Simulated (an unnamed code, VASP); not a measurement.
**Two plane-wave programs on MgZr2N**

```
CELL_PARAMETERS angstrom
1.60136 -2.78321 0.03447
-4.85135 -2.81050 -0.03042
-0.07826 0.05081 -7.94928
ATOMIC_POSITIONS crystal
Mg 0.47982 0.48339 0.50066
Mg 0.04506 0.98030 0.47871
Zr 0.41585 0.85070 0.85396
Zr 0.01653 0.34772 0.83765
Zr 0.97753 0.67446 0.17331
Zr 0.57630 0.14280 0.15383
N 0.47405 0.52801 0.01933
N 0.01487 0.99261 0.98256
```

Change from the starting cell: cell x2, atoms moved at random (sigma 0.1 Å) and cell strained at random (1.5 %), then relaxed without symmetry.

Alike in both runs: task relaxation of cell and atoms; functional PBE; k mesh 6 × 4 × 4; occupations gaussian, width 0.2 eV; no spin polarisation.

|  | VASP | unnamed code |
| --- | --- | --- |
| version | VASP 6.6.1 | unnamed code |
| potentials or method | VASP PAW PBE potentials, release 64 (Mg, Zr_sv, N), cutoff 600 eV | scalar-relativistic, plane waves, PAW |
| valence electrons in the cell | 62 | 78 |

```tsv
	VASP	unnamed code	unnamed code less VASP
gap on the k mesh at the Fermi level, each at its own relaxed structure (eV)	none	none	-
relaxed volume (Å³/atom)	18.01	18.00	-0.007
relaxed length of the cell vector where the two differ most (Å)	3.260	3.256	-0.0035
```

A gap of «none» marks a metal or a gap that the smearing closes. VASP's potentials hold 62 valence electrons a cell and the unnamed code's 78, so a difference there can come from the potentials and not from the codes.

How long it took:

- unnamed code: 231 s of wall time on 1 thread of an Arm Neoverse V1, started by `dft run input.yaml --threads 1 --pin off --max-ram 2560MiB --backend cpu --events-out ev --progress --plain --runs-dir out`.

Each time is that of a single run on a shared host, so it is rough. The unnamed code's time covers its whole relaxation, of 6 steps. The unnamed code was a development build. These times show the scale of the cost.
